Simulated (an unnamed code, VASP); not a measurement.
**B2C: VASP beside the unnamed code**

```
B C
1.0
    -1.36917    1.36917    5.88897
     1.36917   -1.36917    5.88897
     1.36917    1.36917   -5.88897
B C
4 2
Direct
  0.43514 0.93514 0.50000
  0.06486 0.56486 0.50000
  0.31486 0.31486 0.00000
  0.68514 0.68514 0.00000
  0.00000 0.00000 0.00000
  0.75000 0.25000 0.50000
```

Alike in both runs: task relaxation of cell and atoms; functional PBE; k mesh 16 × 16 × 16; occupations gaussian, width 0.1 eV; no spin polarisation.

|  | VASP | unnamed code |
| --- | --- | --- |
| version | VASP 6.6.1 | unnamed code |
| potentials or method | VASP PAW PBE potentials, release 64 (B, C) | scalar-relativistic, plane waves, PAW |
| plane-wave cutoff (eV) | 600 | 420 |
| valence electrons in the cell | 20 | 20 |

```tsv
	VASP	unnamed code	unnamed code less VASP
gap on the k mesh at the Fermi level, each at its own relaxed structure (eV)	none	none	-
relaxed volume (Å³/atom)	7.36	7.36	+0.002
relaxed length of the cell vector where the two differ most in proportion (Å)	6.196	6.199	+0.0026
```

A gap of «none» marks a metal or a gap that the smearing closes.

Run times:

- unnamed code: 17 s of wall time on 3 threads of an Intel Xeon at 2.7 GHz, started by `dft run input.yaml --threads 3 --pin off --max-ram 7680MiB --backend cpu --events-out ev --progress --plain --runs-dir out`.

Each run was timed once on a shared host, so it is rough. The unnamed code's time covers its whole relaxation, of 4 steps. The unnamed code was a development build.
